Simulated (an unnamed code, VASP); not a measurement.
# Two plane-wave programs on AlH4

```
CELL_PARAMETERS angstrom
2.57298 0.00000 0.00000
0.00000 2.57298 0.00000
0.00000 0.00000 6.56089
ATOMIC_POSITIONS crystal
Al 0.50000 0.50000 0.00000
H 0.75177 0.75177 0.50000
H 0.24823 0.24823 0.50000
H 0.24823 0.75177 0.50000
H 0.75177 0.24823 0.50000
```

Alike in both runs: task relaxation of cell and atoms; functional PBE; k mesh 14 × 14 × 6; occupations gaussian, width 0.1 eV; no spin polarisation.

```csv
,VASP,unnamed code
version,VASP 6.6.1,unnamed code
potentials or method,"VASP PAW PBE potentials, release 64 (Al, H), cutoff 600 eV","scalar-relativistic, plane waves, PAW"
valence electrons in the cell,7,7
```

```tsv
	VASP	unnamed code	unnamed code less VASP
gap on the k mesh at the Fermi level, each at its own relaxed structure (eV)	none	none	-
relaxed volume (Å³/atom)	6.92	7.59	+0.664
relaxed length of the cell vector where the two differ most in proportion (Å)	3.787	3.959	+0.1719
```

A gap of «none» marks a metal or a gap that the smearing closes. One of these differences is far larger than is usual between the two programs; its cause wasn't traced.

Noted on VASP's run: the volume moved by over 15 %.

Time and hardware:

- unnamed code: 186 s of wall time on 1 thread of an Intel Xeon at 2.7 GHz, started by `dft run input.yaml --threads 1 --pin off --max-ram 2560MiB --backend cpu --events-out ev --progress --plain --runs-dir out`.

Each run was timed once on a shared host, so it is rough. The unnamed code's time covers its whole relaxation, of 38 steps. The unnamed code was a development build. These times show the scale of the cost.
